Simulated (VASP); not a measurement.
# RbBr (P1) in VASP: further runs

RbBr is run at these levels: PBE; tasks: single point.

Program: VASP 6.6.1. These are calculated values, not measurements. Logs are shortened: lines on timing, memory, paths and dates and some standing lists are left out, and cuts for length are marked.

## 1. The cell of the first run

The typed cell holds 4 atoms: a = 9.693 Å, b = 4.847 Å, c = 4.847 Å, α = 60.00°, β = 60.00°, γ = 60.00°.

## 2. Single point, PBE

INCAR

```
SYSTEM = RbBr
ALGO = Normal ; EDIFF = 1E-6
ENCUT = 520 ; GGA = PE
ISIF = 2 ; ISMEAR = -1
LASPH = .True. ; LCHARG = .False.
LREAL = .False. ; LWAVE = .False.
NBANDS = 24 ; NELM = 60
PREC = Accurate ; SIGMA = 0.08
```

KPOINTS

```
k-points
0
Gamma
  3 5 5
  0 0 0
```

POSCAR

```
RbBr
1.0
    0.0000000000      6.8540000000      6.8540000000
    3.4270000000      0.0000000000      3.4270000000
    3.4270000000      3.4270000000      0.0000000000
Rb Br
2 2
Direct
   -0.0003168223     -0.0019531660     -0.0081314561
    0.5069557922     -0.0019786986      0.0030968777
    0.2497049898      0.5056615115      0.4947651007
    0.7457850890      0.5000402685      0.5089390137
```

Potentials or basis: VASP PAW PBE potentials, release 64 (Rb_sv, Br).

Launch:

```sh
cat potpaw_PBE.64/Rb_sv/POTCAR potpaw_PBE.64/Br/POTCAR > POTCAR
mpirun -np 1 vasp_std > vasp.out
```

OUTCAR:

```text
SYSTEM = RbBr
   EDIFF = 1E-6
   ENCUT = 520
   GGA = PE
   ISIF = 2
   ISMEAR = -1
   LASPH = .True.
   LREAL = .False.
   NELM = 60
   PREC = Accurate

 ion  position               nearest neighbor table
   1  1.000  0.998  0.992-   3 3.39   4 3.40   3 3.44   4 3.45   3 3.45   4 3.49   2 4.75   2 4.81
                             2 4.84   2 4.86   2 4.88   2 4.94
   2  0.507  0.998  0.003-   4 3.36   4 3.37   4 3.40   3 3.43   3 3.45   3 3.51   1 4.75   1 4.81
                             1 4.84   1 4.86   1 4.88   1 4.94
   3  0.250  0.506  0.495-   1 3.39   2 3.43   1 3.44   2 3.45   1 3.45   2 3.51
   4  0.746  0.500  0.509-   2 3.36   2 3.37   1 3.40   2 3.40   1 3.45   1 3.49

  LATTYP: Found a trigonal (rhomboedric) cell.
 ALAT       =     8.3944013485
 COS(alpha) =     0.8333333333

  Lattice vectors:

 A1 = (   3.4270000000,  -3.4270000000,  -6.8540000000)
 A2 = (   6.8540000000,  -3.4270000000,  -3.4270000000)
 A3 = (   3.4270000000,  -6.8540000000,  -3.4270000000)

Analysis of symmetry for initial positions (statically):
=====================================================================
 Subroutine PRICEL returns:
 Original cell was already a primitive cell.

 Routine SETGRP: Setting up the symmetry group for a
 trigonal (rhombohedral) supercell.

 Subroutine GETGRP returns: Found  1 space group operations
 (whereof  1 operations were pure point group operations)
 out of a pool of 12 trial point group operations.

The static configuration has the point symmetry C_1 .

Analysis of symmetry for dynamics (positions and initial velocities):
=====================================================================
 Subroutine PRICEL returns:
 Original cell was already a primitive cell.

 Routine SETGRP: Setting up the symmetry group for a
 trigonal (rhombohedral) supercell.

 Subroutine GETGRP returns: Found  1 space group operations
 (whereof  1 operations were pure point group operations)
 out of a pool of 12 trial point group operations.

The dynamic configuration has the point symmetry C_1 .

 Subroutine INISYM returns: Found  1 space group operations
 (whereof  1 operations are pure point group operations),
 and found     1 'primitive' translations

----------------------------------------------------------------------------------------

                                     Primitive cell

  volume of cell :     160.9913

  direct lattice vectors                    reciprocal lattice vectors
     0.000000000  6.854000000  6.854000000    -0.072950102  0.072950102  0.072950102
     3.427000000  0.000000000  3.427000000     0.145900204 -0.145900204  0.145900204
     3.427000000  3.427000000  0.000000000     0.145900204  0.145900204 -0.145900204
[... 114 lines left out ...]
   IBRION =     -1    ionic relax: 0-MD 1-quasi-New 2-CG
   NFREE  =      0    steps in history (QN), initial steepest desc. (CG)
   ISIF   =      2    stress and relaxation
   ISYM   =      2    0-nonsym 1-usesym 2-fastsym
   POTIM  = 0.5000    time-step for ionic-motion
   TEBEG  =    0.0;   TEEND  =   0.0 temperature during run
   PSTRESS=    0.0 pullay stress
   NELECT =      32.0000    total number of electrons
   NUPDOWN=      -1.0000    fix difference up-down
   EMIN   =  10.00;   EMAX   =-10.00  energy-range for DOS
   EFERMI =   0.00;   METHOD = LEGACY
   ISMEAR =    -1;   SIGMA  =   0.08  broadening in eV -4-tet -1-fermi 0-gaus
   EFERMI_NEDOS =   21; number of points for ismear=-14 and -15
   IALGO  =     38    algorithm
   IMIX   =      4    mixing-type and parameters
     AMIX     =   0.40;   BMIX     =  1.00
     AMIX_MAG =   1.60;   BMIX_MAG =  1.00
  volume/ion in A,a.u.               =      40.25       271.61
  Fermi-wavevector in a.u.,A,eV,Ry     =   0.955412  1.805467 12.419564  0.912812
  Thomas-Fermi vector in A             =   2.084247
   LORBIT       =      0    0 simple, 1 ext, 2 COOP (PROOUT), +10 PAW based schemes
   GGA     = PE    functional components
   LHFCALC =     F    Hartree Fock is set to
   AEXX    =    0.0000 exact exchange contribution
   IVDW    =     0    specifies the selected vdW correction
   LEPSILON=     F    determine dielectric tensor
   LRPA    =     F    only Hartree local field effects (RPA)
 non-spin polarized calculation
  energy-cutoff  :      520.00
  volume of cell :      160.99
 maximum number of plane-waves:      4364
   NGX = 35   NGY = 17   NGZ = 17

 number of electron      32.0000000 magnetization

 Free energy of the ion-electron system (eV)
  ---------------------------------------------------
  ext. energy  EPLUGINS =         0.00000000
  ---------------------------------------------------
  free energy    TOTEN  =       -12.18553921 eV

  energy without entropy =      -12.18553921  energy(sigma->0) =      -12.18553921

 E-fermi :   0.0745     XC(G=0):  -7.2330

 val. band max:       -1.7397314918   @ k =   0.0000   0.0000   0.0000
 cond. band min:       2.6090479698   @ k =   0.0000   0.0000   0.0000
 fundamental gap:      4.3487794616
 Fermi energy:         0.0745214359

 k-point     1 :       0.0000    0.0000    0.0000
  band No.  band energies     occupation
      1     -26.1881      2.00000
      2     -26.1366      2.00000
      3     -14.0146      2.00000
      4     -13.8956      2.00000
      5     -10.2727      2.00000
      6     -10.2715      2.00000
[... 637 lines left out ...]
     23       7.2610      0.00000
     24       7.5463      0.00000

 [... further k-points ...]

------------------------ aborting loop because EDIFF is reached ----------------------------------------

  FORCE on cell =-STRESS in cart. coord.  units (eV):
  Direction    XX          YY          ZZ          XY          YZ          ZX
  --------------------------------------------------------------------------------------
  -------------------------------------------------------------------------------------
  Total        1.0513910      1.0741675      1.0589312      0.0002494     -0.0066099      0.0042019
  in kB       10.4633928     10.6900634     10.5384325      0.0024822     -0.0657814      0.0418171
  external PRESSURE =      10.5639629 kB  Pullay stress =       0.0000000 kB

 VOLUME and BASIS-vectors are now :
 -----------------------------------------------------------------------------
  energy-cutoff  :      520.00
  volume of cell :      160.99
      direct lattice vectors                 reciprocal lattice vectors
     0.000000000  6.854000000  6.854000000    -0.072950102  0.072950102  0.072950102
     3.427000000  0.000000000  3.427000000     0.145900204 -0.145900204  0.145900204
     3.427000000  3.427000000  0.000000000     0.145900204  0.145900204 -0.145900204

 POSITION                                       TOTAL-FORCE (eV/Angst)
 -----------------------------------------------------------------------------------
      6.81944     10.25096     10.27214         0.037091      0.057773      0.030788
      3.43083      3.48529      6.89489         0.038647     -0.109873     -0.092590
      3.42846      3.40704      3.44438        -0.011897      0.028284     -0.014588
      3.45777      6.85574      6.82525        -0.063841      0.023816      0.076390
 -----------------------------------------------------------------------------------
    total drift:                               -0.000035     -0.000002      0.000048

  FREE ENERGIE OF THE ION-ELECTRON SYSTEM (eV)
  ---------------------------------------------------
  free  energy   TOTEN  =       -12.1855392143 eV

  energy  without entropy=      -12.1855392141  energy(sigma->0) =      -12.18553921
```

OSZICAR:

```text
N       E                     dE             d eps       ncg     rms          rms(c)
DAV:   1     0.205364261991E+03    0.20536E+03   -0.13358E+04  1824   0.113E+03
DAV:   2     0.453730568515E+01   -0.20083E+03   -0.19017E+03  2536   0.214E+02
DAV:   3    -0.122861813443E+02   -0.16823E+02   -0.16750E+02  2856   0.629E+01
DAV:   4    -0.126155699584E+02   -0.32939E+00   -0.32906E+00  2608   0.872E+00
DAV:   5    -0.126234410066E+02   -0.78710E-02   -0.78707E-02  2656   0.119E+00    0.414E+00
DAV:   6    -0.121916938925E+02    0.43175E+00   -0.68827E-01  2232   0.295E+00    0.289E+00
DAV:   7    -0.121602365040E+02    0.31457E-01   -0.37639E-01  2336   0.225E+00    0.132E+00
DAV:   8    -0.121823301301E+02   -0.22094E-01   -0.46712E-02  2488   0.896E-01    0.149E-01
DAV:   9    -0.121845330724E+02   -0.22029E-02   -0.53532E-03  2400   0.295E-01    0.891E-02
DAV:  10    -0.121854200582E+02   -0.88699E-03   -0.80878E-04  2280   0.151E-01    0.188E-02
DAV:  11    -0.121855231183E+02   -0.10306E-03   -0.99886E-05  2504   0.513E-02    0.993E-03
DAV:  12    -0.121855386799E+02   -0.15562E-04   -0.26602E-05  2312   0.262E-02    0.281E-03
DAV:  13    -0.121855392143E+02   -0.53440E-06   -0.81135E-07  1944   0.404E-03
   1 F= -.12185539E+02 E0= -.12185539E+02  d E =-.175037E-09
```

stdout:

```text
POSCAR found type information on POSCAR RbBr
 POSCAR found :  2 types and       4 ions
 scaLAPACK will be used
 LDA part: xc-table for (Slater+PW92), standard interpolation
 -----------------------------------------------------------------------------
|                                                                             |
|           W    W    AA    RRRRR   N    N  II  N    N   GGGG   !!!           |
|           W    W   A  A   R    R  NN   N  II  NN   N  G    G  !!!           |
|           W    W  A    A  R    R  N N  N  II  N N  N  G       !!!           |
|           W WW W  AAAAAA  RRRRR   N  N N  II  N  N N  G  GGG   !            |
|           WW  WW  A    A  R   R   N   NN  II  N   NN  G    G                |
|           W    W  A    A  R    R  N    N  II  N    N   GGGG   !!!           |
|                                                                             |
|     Your reciprocal lattice and k-lattice belong to different lattice       |
|     classes:                                                                |
|                                                                             |
|        The reciprocal lattice is rhombohedral (trigonal),                   |
|        whereas your k-lattice is base-centered monoclinic.                  |
|                                                                             |
|     Results are often still useful ...                                      |
|                                                                             |
 -----------------------------------------------------------------------------

 POSCAR, INCAR and KPOINTS ok, starting setup
 FFT: planning ... GRIDC
 FFT: planning ... GRID_SOFT
 FFT: planning ... GRID
 WAVECAR not read
 entering main loop
```

It took 1.9 min on 1 thread of AMD EPYC 7R13 (Zen 3), shared host; peak memory 0.32 GiB.

Results:

* Free energy: -12.1855 eV
* Pressure: 1.1 GPa
* Largest force: 0.149 eV/Å
* Band gap on the k mesh: 4.35 eV

Forces in eV/Å, atoms in the order of the input:
```
Rb   0.037  0.058  0.031
Rb   0.039 -0.110 -0.093
Br  -0.012  0.028 -0.015
Br  -0.064  0.024  0.076
```

## 3. Single point, PBE

INCAR

```
  ALGO = Normal
  EDIFF = 1E-7
  ENCUT = 520
  GGA = PE
  ISIF = 2
  ISMEAR = -1
  LASPH = True
  LCHARG = True
  LELF = True
  LREAL = False
  LVHAR = True
  LWAVE = False
  NBANDS = 24
  NELM = 80
  PREC = Accurate
  SIGMA = 0.08
```

KPOINTS

```
k-points
0
Gamma
  3 5 5
```

POSCAR is that of step 2.

Potentials or basis: VASP PAW PBE potentials, release 64 (Rb_sv, Br).

Launch:

```sh
cat potpaw_PBE.64/Rb_sv/POTCAR potpaw_PBE.64/Br/POTCAR > POTCAR
mpirun -np 1 vasp_std > vasp.out
```

Run time: 2.5 min. Hardware: 1 thread of AMD EPYC 7R13 (Zen 3), shared host; peak memory 0.32 GiB.

The run converged. Its results:

```
Free energy            : -12.1855 eV
Pressure               : 1.1 GPa
Largest force          : 0.149 eV/Å
Band gap on the k mesh : 4.35 eV
```

Forces on the atoms (eV/Å):
```
Rb   0.037  0.058  0.031
Rb   0.039 -0.110 -0.093
Br  -0.012  0.028 -0.015
Br  -0.064  0.024  0.076
```

Levels at points of the mesh, in eV from the valence-band top:
```csv
k point,band 12,band 13,band 14,band 15,band 16,band 17,band 18,band 19,band 20,band 21
"(0.00, 0.00, 0.00)",-0.38,-0.38,-0.01,0.00,0.00,4.35,6.80,7.26,7.27,7.27
```
